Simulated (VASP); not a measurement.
# Sr: single point with PBE

The system is Sr.

```
Sr
1.0
     0.00000    3.13537    3.13537
     3.13537    0.00000    3.13537
     3.13537    3.13537    0.00000
Sr
1
Direct
  0.00000 0.00000 0.00000
```

| Property | Result |
| --- | --- |
| Program | VASP 6.6.1 |
| Task | single point |
| Functional | PBE |
| Potentials or basis | VASP PAW PBE potentials, release 64 (Sr_sv) |
| Cutoff | 520 eV |
| k mesh | 15 × 15 × 15 |
| Occupations | fermi-dirac, width 0.1 eV |
| Spin | no spin polarisation |

```
Pressure               : -1.1 GPa
Band gap on the k mesh : zero (bands 5 and 6 overlap by 0.16 eV)
```

Levels at points of the mesh, in eV from the Fermi level:
| k point | band 3 | band 4 | band 5 | band 6 | band 7 | band 8 |
| --- | --- | --- | --- | --- | --- | --- |
| (0.00, 0.00, 0.00) | -18.72 | -18.72 | -3.44 | 2.25 | 2.25 | 2.25 |

Wall time 36 s on 1 thread of Intel Xeon 8481C (shared host), peak memory 0.25 GiB.
